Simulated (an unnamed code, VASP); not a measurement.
## One calculation of BN, two programs

```
B N
1.0
     1.81300   -1.81300    0.00000
     1.81300    0.00000   -1.81300
     7.16540    7.16540    7.16540
B N
6 6
Cartesian
  2.8703 -0.7557 -0.7557
  6.4963 6.4963 6.4963
  2.8703 1.0573 1.0573
  6.4963 2.8703 2.8703
  2.8703 2.8703 2.8703
  6.4963 4.6833 4.6833
  5.5898 1.9638 1.9638
  5.5898 0.1508 0.1508
  5.5898 3.7768 3.7768
  9.2158 5.5898 5.5898
  5.5898 5.5898 5.5898
  1.9638 0.1508 0.1508
```

Alike in both runs: task single point; functional PBE; k mesh 10 × 10 × 2; occupations gaussian, width 0.05 eV; no spin polarisation.

|  | VASP | unnamed code |
| --- | --- | --- |
| version | VASP 6.6.1 | unnamed code |
| potentials or method | VASP PAW PBE potentials, release 64 (B, N) | scalar-relativistic, plane waves, PAW |
| plane-wave cutoff (eV) | 520 | 420 |
| valence electrons in the cell | 48 | 48 |

```tsv
	VASP	unnamed code	unnamed code less VASP
gap on the k mesh at the Fermi level (eV)	4.30	4.31	+0.011
least direct gap on the mesh (eV)	6.20	6.21	+0.012
pressure (GPa)	5.8	5.5	-0.26
traceless stress, the component that is largest in VASP (GPa)	4.98	4.95	-0.030
rms of the force components (eV/Å)	0.928	0.924	-0.0035
```

Atom by atom the forces differ by 0.004 eV/Å (rms over components).

Time and hardware:

- unnamed code: 2.3 s of wall time on 2 threads of an AMD EPYC 7R43 (Zen 3), started by `dft run input.yaml --threads 2 --pin off --max-ram 5120MiB --backend cpu --events-out ev --progress --plain --runs-dir out`.

Each run was timed once on a shared host, so it is rough. A run may also have computed things that aren't shown. The unnamed code was a development build. These times show the scale of the cost.
